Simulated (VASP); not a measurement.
# Si6B (P-4m2) in VASP: single point with PBE

Aim: the single point of Si6B with PBE.

Program: VASP 6.6.1. These are calculated values, not measurements. Logs are shortened: lines on timing, memory, paths and dates and some standing lists are left out, and cuts for length are marked.

### Step 1. The cell of the first run

The typed cell holds 7 atoms: a = 4.489 Å, b = 4.489 Å, c = 6.345 Å, α = 90.00°, β = 90.00°, γ = 90.00°.

The cell was generated, and may not be a known phase.

### Step 2. Single point, PBE

File INCAR:

```
ALGO = Normal
EDIFF = 1E-6
ENCUT = 500
GGA = PE
GGA_COMPAT = False
ISIF = 2
ISMEAR = 0
LASPH = True
LCHARG = False
LREAL = False
LWAVE = False
NBANDS = 22
NELM = 120
PREC = Accurate
SIGMA = 0.2
```

File KPOINTS:

```
k-points
0
Gamma
  4 4 3
```

File POSCAR:

```
Si6B
1.0
    4.4886052885      0.0000000000      0.0000000000
    0.0000000000      4.4886052885      0.0000000000
    0.0000000000      0.0000000000      6.3445882074
Si B
6 1
Direct
    0.0000000000      0.5000000000      0.4993221725
    0.5000000000      0.0000000000      0.5006778275
    0.5000000000      0.5000000000      0.6989485162
    0.5000000000      0.5000000000      0.3010514838
    0.0000000000      0.0000000000      0.7017394602
    0.0000000000      0.0000000000      0.2982605398
    0.5000000000      0.5000000000      0.0000000000
```

Potentials or basis: VASP PAW PBE potentials, release 64 (Si, B).

Run with:

```sh
$ cat potpaw_PBE.64/Si/POTCAR potpaw_PBE.64/B/POTCAR > POTCAR
$ mpirun -np 1 vasp_std > vasp.out
```

OUTCAR:

```text
EDIFF = 1E-6
   ENCUT = 500
   GGA = PE
   ISIF = 2
   ISMEAR = 0
   LASPH = True
   LREAL = False
   NELM = 120
   PREC = Accurate

 ion  position               nearest neighbor table
   1  0.000  0.500  0.499-   4 2.57   4 2.57   3 2.58   3 2.58   6 2.58   6 2.58   5 2.59   5 2.59

   2  0.500  0.000  0.501-   3 2.57   3 2.57   4 2.58   4 2.58   5 2.58   5 2.58   6 2.59   6 2.59

   3  0.500  0.500  0.699-   7 1.91   4 2.52   2 2.57   2 2.57   1 2.58   1 2.58
   4  0.500  0.500  0.301-   7 1.91   3 2.52   1 2.57   1 2.57   2 2.58   2 2.58
   5  0.000  0.000  0.702-   6 2.56   2 2.58   2 2.58   1 2.59   1 2.59
   6  0.000  0.000  0.298-   5 2.56   1 2.58   1 2.58   2 2.59   2 2.59
   7  0.500  0.500  0.000-   3 1.91   4 1.91

  LATTYP: Found a simple tetragonal cell.
 ALAT       =     4.4886052885
 C/A-ratio  =     1.4134876648

  Lattice vectors:

 A1 = (   4.4886052885,   0.0000000000,   0.0000000000)
 A2 = (   0.0000000000,   4.4886052885,   0.0000000000)
 A3 = (   0.0000000000,   0.0000000000,   6.3445882074)

Analysis of symmetry for initial positions (statically):
=====================================================================
 Subroutine PRICEL returns:
 Original cell was already a primitive cell.

 Routine SETGRP: Setting up the symmetry group for a
 simple tetragonal supercell.

 Subroutine GETGRP returns: Found  8 space group operations
 (whereof  8 operations were pure point group operations)
 out of a pool of 16 trial point group operations.

The static configuration has the point symmetry D_2d.

Analysis of symmetry for dynamics (positions and initial velocities):
=====================================================================
 Subroutine PRICEL returns:
 Original cell was already a primitive cell.

 Routine SETGRP: Setting up the symmetry group for a
 simple tetragonal supercell.

 Subroutine GETGRP returns: Found  8 space group operations
 (whereof  8 operations were pure point group operations)
 out of a pool of 16 trial point group operations.

The dynamic configuration has the point symmetry D_2d.

 Subroutine INISYM returns: Found  8 space group operations
 (whereof  8 operations are pure point group operations),
 and found     1 'primitive' translations

----------------------------------------------------------------------------------------

                                     Primitive cell

  volume of cell :     127.8281

  direct lattice vectors                    reciprocal lattice vectors
     4.488605288  0.000000000  0.000000000     0.222786352  0.000000000  0.000000000
     0.000000000  4.488605288  0.000000000     0.000000000  0.222786352  0.000000000
     0.000000000  0.000000000  6.344588207     0.000000000  0.000000000  0.157614642

  length of vectors
     4.488605288  4.488605288  6.344588207     0.222786352  0.222786352  0.157614642

  position of ions in fractional coordinates (direct lattice)
     0.000000000  0.500000000  0.499322173
     0.500000000  0.000000000  0.500677827
     0.500000000  0.500000000  0.698948516
     0.500000000  0.500000000  0.301051484
     0.000000000  0.000000000  0.701739460
     0.000000000  0.000000000  0.298260540
     0.500000000  0.500000000  0.000000000

  ion indices of the primitive-cell ions
   primitive index   ion index
                 1           1
                 2           2
                 3           3
                 4           4
                 5           5
                 6           6
                 7           7

----------------------------------------------------------------------------------------

 KPOINTS: k-points

Automatic generation of k-mesh.
 Grid dimensions read from file:
 generate k-points for:    4    4    3

 Generating k-lattice:

  Cartesian coordinates                     Fractional coordinates (reciprocal lattice)
     0.055696588  0.000000000  0.000000000     0.250000000  0.000000000  0.000000000
     0.000000000  0.055696588  0.000000000     0.000000000  0.250000000  0.000000000
     0.000000000  0.000000000  0.052538214     0.000000000  0.000000000  0.333333333

  Length of vectors
     0.055696588  0.055696588  0.052538214

  Shift w.r.t. Gamma in fractional coordinates (k-lattice)
     0.000000000  0.000000000  0.000000000

 Subroutine IBZKPT returns following result:
 ===========================================

 Found     12 irreducible k-points:

 Following reciprocal coordinates:
            Coordinates               Weight
  0.000000  0.000000  0.000000      1.000000
  0.250000  0.000000  0.000000      4.000000
  0.500000  0.000000  0.000000      2.000000
  0.250000  0.250000  0.000000      4.000000
  0.500000  0.250000  0.000000      4.000000
  0.500000  0.500000  0.000000      1.000000
  0.000000  0.000000  0.333333      2.000000
  0.250000  0.000000  0.333333      8.000000
  0.500000  0.000000  0.333333      4.000000
  0.250000  0.250000  0.333333      8.000000
  0.500000  0.250000  0.333333      8.000000
  0.500000  0.500000  0.333333      2.000000
   k-points           NKPTS =     12   k-points in BZ     NKDIM =     12   number of bands    NBANDS=     22
   number of dos      NEDOS =    301   number of ions     NIONS =      7
   total plane-waves  NPLWV =  62208
   dimension x,y,z NGX =    36 NGY =   36 NGZ =   48
   dimension x,y,z NGXF=    72 NGYF=   72 NGZF=   96
   ions per type =               6   1
   NGX,Y,Z   is equivalent  to a cutoff of  13.33, 13.33, 12.58 a.u.
   NGXF,Y,Z  is equivalent  to a cutoff of  26.67, 26.67, 25.15 a.u.
 SYSTEM =  unknown system
   PREC   = accura    normal or accurate (medium, high low for compatibility)
   ISTART =      0    job   : 0-new  1-cont  2-samecut
   ICHARG =      2    charge: 1-file 2-atom 10-const
   ISPIN  =      1    spin polarized calculation?
   LNONCOLLINEAR =      F non collinear calculations
   LSORBIT =      F    spin-orbit coupling
   LASPH  =      T    aspherical Exc in radial PAW
   ENCUT  =  500.0 eV  36.75 Ry    6.06 a.u.   8.18  8.18 11.57*2*pi/ulx,y,z
   NELM   =    120;   NELMIN=  2; NELMDL= -5     # of ELM steps
   EDIFF  = 0.1E-05   stopping-criterion for ELM
   LREAL  =      F    real-space projection
   EDIFFG = 0.1E-04   stopping-criterion for IOM
   NSW    =      0    number of steps for IOM
   IBRION =     -1    ionic relax: 0-MD 1-quasi-New 2-CG
   NFREE  =      0    steps in history (QN), initial steepest desc. (CG)
   ISIF   =      2    stress and relaxation
   ISYM   =      2    0-nonsym 1-usesym 2-fastsym
   POTIM  = 0.5000    time-step for ionic-motion
   TEBEG  =    0.0;   TEEND  =   0.0 temperature during run
   PSTRESS=    0.0 pullay stress
   NELECT =      27.0000    total number of electrons
   NUPDOWN=      -1.0000    fix difference up-down
   EMIN   =  10.00;   EMAX   =-10.00  energy-range for DOS
   EFERMI =   0.00;   METHOD = LEGACY
   ISMEAR =     0;   SIGMA  =   0.20  broadening in eV -4-tet -1-fermi 0-gaus
   EFERMI_NEDOS =   21; number of points for ismear=-14 and -15
   IALGO  =     38    algorithm
   IMIX   =      4    mixing-type and parameters
     AMIX     =   0.40;   BMIX     =  1.00
     AMIX_MAG =   1.60;   BMIX_MAG =  1.00
  volume/ion in A,a.u.               =      18.26       123.23
  Fermi-wavevector in a.u.,A,eV,Ry     =   0.974961  1.842409 12.933009  0.950549
  Thomas-Fermi vector in A             =   2.105463
   LORBIT       =      0    0 simple, 1 ext, 2 COOP (PROOUT), +10 PAW based schemes
   GGA     = PE    functional components
   LHFCALC =     F    Hartree Fock is set to
   AEXX    =    0.0000 exact exchange contribution
   IVDW    =     0    specifies the selected vdW correction
   LEPSILON=     F    determine dielectric tensor
   LRPA    =     F    only Hartree local field effects (RPA)
 non-spin polarized calculation
 Gauss-broadening in eV      SIGMA  =   0.20
  energy-cutoff  :      500.00
  volume of cell :      127.83
 maximum number of plane-waves:      3268
 NGX is ok and might be reduce to    36

 number of electron      27.0000001 magnetization

 Free energy of the ion-electron system (eV)
  ---------------------------------------------------
  ext. energy  EPLUGINS =         0.00000000
  ---------------------------------------------------
  free energy    TOTEN  =       -33.64581226 eV

  energy without entropy =      -33.57147861  energy(sigma->0) =      -33.60864543

 E-fermi :   5.9013     XC(G=0):  -9.5961

 val. band max:        5.8277084581   @ k =   0.5000   0.2500   0.0000
 cond. band min:       5.9229940487   @ k =   0.5000   0.2500   0.0000
 fundamental gap:      0.0952855905
 Fermi energy:         5.9012950576

 k-point     1 :       0.0000    0.0000    0.0000
  band No.  band energies     occupation
      1      -7.5794      2.00000
      2      -3.0725      2.00000
      3      -2.5070      2.00000
      4      -1.0065      2.00000
      5      -0.1652      2.00000
      6      -0.1652      2.00000
[... 14 lines left out ...]
     21       9.6138      0.00000
     22       9.6940      0.00000

 k-point     2 :       0.2500    0.0000    0.0000
  band No.  band energies     occupation
      1      -7.1417      2.00000
      2      -3.7772      2.00000
      3      -2.6901      2.00000
      4      -1.7859      2.00000
      5      -0.1552      2.00000
      6       0.2503      2.00000
[... 14 lines left out ...]
     21       9.9122      0.00000
     22      10.6196      0.00000

 k-point     3 :       0.5000    0.0000    0.0000
  band No.  band energies     occupation
      1      -5.9675      2.00000
      2      -5.7012      2.00000
      3      -1.9203      2.00000
      4      -1.6904      2.00000
      5      -0.9170      2.00000
      6       0.9760      2.00000
[... 14 lines left out ...]
     21      10.3271      0.00000
     22      10.6787      0.00000

 k-point     4 :       0.2500    0.2500    0.0000
  band No.  band energies     occupation
      1      -6.7083      2.00000
      2      -3.7558      2.00000
      3      -2.6625      2.00000
      4      -2.3281      2.00000
      5      -1.5007      2.00000
      6       0.2436      2.00000
[... 14 lines left out ...]
     21      10.3127      0.00000
     22      10.5575      0.00000

 k-point     5 :       0.5000    0.2500    0.0000
  band No.  band energies     occupation
      1      -5.5708      2.00000
      2      -5.2714      2.00000
      3      -2.1987      2.00000
      4      -1.6990      2.00000
      5      -1.6578      2.00000
      6      -0.9339      2.00000
[... 14 lines left out ...]
     21      10.6546      0.00000
     22      10.9371      0.00000

 k-point     6 :       0.5000    0.5000    0.0000
  band No.  band energies     occupation
      1      -4.8010      2.00000
      2      -4.2792      2.00000
      3      -3.5412      2.00000
      4      -3.5412      2.00000
      5      -1.2993      2.00000
      6      -1.0916      2.00000
[... 14 lines left out ...]
     21      11.1948      0.00000
     22      11.2631      0.00000

 k-point     7 :       0.0000    0.0000    0.3333
  band No.  band energies     occupation
      1      -7.5222      2.00000
      2      -3.8847      2.00000
      3      -1.8001      2.00000
      4      -0.3484      2.00000
      5      -0.1125      2.00000
      6      -0.1125      2.00000
[... 14 lines left out ...]
     21       9.5775      0.00000
     22       9.5775      0.00000

 k-point     8 :       0.2500    0.0000    0.3333
  band No.  band energies     occupation
      1      -7.0818      2.00000
      2      -3.7341      2.00000
      3      -3.4807      2.00000
      4      -0.7986      2.00000
      5      -0.2757      2.00000
      6       0.3043      2.00000
[... 14 lines left out ...]
     21       9.9824      0.00000
     22      10.6533      0.00000

 k-point     9 :       0.5000    0.0000    0.3333
  band No.  band energies     occupation
      1      -5.8680      2.00000
      2      -5.6682      2.00000
      3      -3.0891      2.00000
      4      -1.2708      2.00000
      5      -0.0342      2.00000
      6       1.0294      2.00000
[... 14 lines left out ...]
     21       9.9123      0.00000
     22      11.6181      0.00000

 k-point    10 :       0.2500    0.2500    0.3333
  band No.  band energies     occupation
      1      -6.6447      2.00000
      2      -3.6542      2.00000
      3      -3.2227      2.00000
      4      -2.6340      2.00000
      5      -0.6648      2.00000
      6       0.1641      2.00000
[... 14 lines left out ...]
     21       9.6219      0.00000
     22      10.6322      0.00000

 k-point    11 :       0.5000    0.2500    0.3333
  band No.  band energies     occupation
      1      -5.4588      2.00000
      2      -5.2381      2.00000
      3      -2.9202      2.00000
      4      -1.8205      2.00000
      5      -1.6667      2.00000
      6      -0.8802      2.00000
[... 14 lines left out ...]
     21      10.2069      0.00000
     22      10.5789      0.00000

 k-point    12 :       0.5000    0.5000    0.3333
  band No.  band energies     occupation
      1      -4.6233      2.00000
      2      -4.2418      2.00000
      3      -3.5138      2.00000
      4      -3.5138      2.00000
      5      -2.6511      2.00000
      6      -0.1296      2.00000
[... 14 lines left out ...]
     21      10.4238      0.00000
     22      10.7562      0.00000

------------------------ aborting loop because EDIFF is reached ----------------------------------------

  FORCE on cell =-STRESS in cart. coord.  units (eV):
  Direction    XX          YY          ZZ          XY          YZ          ZX
  --------------------------------------------------------------------------------------
  -------------------------------------------------------------------------------------
  Total       -0.1647568     -0.1647568     -0.0620273      0.0000000      0.0000000      0.0000000
  in kB       -2.0650358     -2.0650358     -0.7774400      0.0000000      0.0000000      0.0000000
  external PRESSURE =      -1.6358372 kB  Pullay stress =       0.0000000 kB

 VOLUME and BASIS-vectors are now :
 -----------------------------------------------------------------------------
  energy-cutoff  :      500.00
  volume of cell :      127.83
      direct lattice vectors                 reciprocal lattice vectors
     4.488605288  0.000000000  0.000000000     0.222786352  0.000000000  0.000000000
     0.000000000  4.488605288  0.000000000     0.000000000  0.222786352  0.000000000
     0.000000000  0.000000000  6.344588207     0.000000000  0.000000000  0.157614642

 POSITION                                       TOTAL-FORCE (eV/Angst)
 -----------------------------------------------------------------------------------
      0.00000      2.24430      3.16799        -0.000000      0.000000      0.012708
      2.24430      0.00000      3.17659        -0.000000     -0.000000     -0.012708
      2.24430      2.24430      4.43454        -0.000000     -0.000000      0.013003
      2.24430      2.24430      1.91005        -0.000000      0.000000     -0.013003
      0.00000      0.00000      4.45225         0.000000      0.000000     -0.030551
      0.00000      0.00000      1.89234         0.000000      0.000000      0.030551
      2.24430      2.24430      0.00000        -0.000000     -0.000000     -0.000000
 -----------------------------------------------------------------------------------
    total drift:                               -0.000000      0.000000      0.000000

  FREE ENERGIE OF THE ION-ELECTRON SYSTEM (eV)
  ---------------------------------------------------
  free  energy   TOTEN  =       -33.6458122629 eV

  energy  without entropy=      -33.5714786052  energy(sigma->0) =      -33.60864543
```

Run time: 28 s. Hardware: 1 thread of Intel Xeon 8481C, shared host; peak memory 0.24 GiB.

Results:

```yaml
Free_energy: -33.6458 eV
Pressure: -0.2 GPa
Largest_force: 0.031 eV/Å
Band_gap_on_the_k_mesh: zero (an odd number of electrons rules out a gap without spin polarisation)
```

Forces in eV/Å, atoms in the order of the input:
```
Si   0.000  0.000  0.013
Si   0.000  0.000 -0.013
Si   0.000  0.000  0.013
Si   0.000  0.000 -0.013
Si   0.000  0.000 -0.031
Si   0.000  0.000  0.031
B    0.000  0.000  0.000
```

Levels at points of the mesh, in eV from the Fermi level:
```tsv
k point	band 9	band 10	band 11	band 12	band 13	band 14	band 15	band 16	band 17	band 18
(0.00, 0.00, 0.00)	-2.13	-1.48	-1.48	-0.85	-0.85	-0.38	-0.19	0.25	0.25	1.27
(0.50, 0.00, 0.00)	-4.32	-3.38	-2.24	-0.21	0.07	0.25	0.46	0.82	1.82	2.00
(0.50, 0.50, 0.00)	-4.33	-2.34	-1.30	-1.30	0.06	2.21	2.21	2.81	2.89	4.16
```

Caveat: an odd number of electrons without spin polarisation forces a metal; a magnetic or distorted state may lie lower.

The gap in the log of VASP goes by the Fermi energy; the results here count the filled bands.